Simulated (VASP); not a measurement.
Here is a VASP 6.6.1 calculation.

The input INCAR:

```
SYSTEM = Bi2Se3
  PREC = Accurate
  ENCUT = 520
  EDIFF = 1E-6
  ISMEAR = -1
  SIGMA = 0.05
  LREAL = .FALSE.
  LASPH = .TRUE.
  NELM = 60
  ALGO = Normal
  ISIF = 2
  LWAVE = .FALSE.
  LCHARG = .TRUE.
  GGA = B5
  ALDAX = 1.0
  AGGAX = 1.0
  AGGAC = 1.0
  ALDAC = 0.0
  LELF = .TRUE.
  LVHAR = .TRUE.
  NBANDS = 32
```

Contents of KPOINTS:

```
Automatic mesh
0
G
  8 8 8
  0 0 0
```

POSCAR

```
Bi2Se3
1.0
    2.0435033248      1.1798171946      9.4163265280
   -2.0435033248      1.1798171946      9.4163265280
    0.0000000000     -2.3596343894      9.4163265280
Bi Se
2 3
Direct
    0.5992000000      0.5992000000      0.5992000000
    0.4008000000      0.4008000000      0.4008000000
    0.7883000000      0.7883000000      0.7883000000
    0.2117000000      0.2117000000      0.2117000000
    0.0000000000      0.0000000000      0.0000000000
```

Potentials or basis: VASP PAW PBE potentials, release 64 (Bi_d, Se).

Launch:

```console
$ cat potpaw_PBE.64/Bi_d/POTCAR potpaw_PBE.64/Se/POTCAR > POTCAR
$ mpirun -np 1 vasp_std > vasp.out
```

Task: Estimate the pressure.

Result: 9.9 GPa.

Task: Predict the band gap on the k mesh.

Result: 0.24 eV.

Stress tensor (GPa, compression positive):
```
10.07  0.00  0.00
 0.00 10.07  0.00
 0.00  0.00  9.63
```

Caveat: the cell stands under pressure; the PAW data sets were made with another functional, which shifts forces and pressure a little; spin-orbit coupling is left out, which moves the levels of the heavy elements. A k mesh can miss the band edges.

The BLYP single point behind this (5 atoms in its input) needed 15 min of wall time on one MPI rank of AMD EPYC 9R45 (Zen 5). The host was shared, so the time is rough.
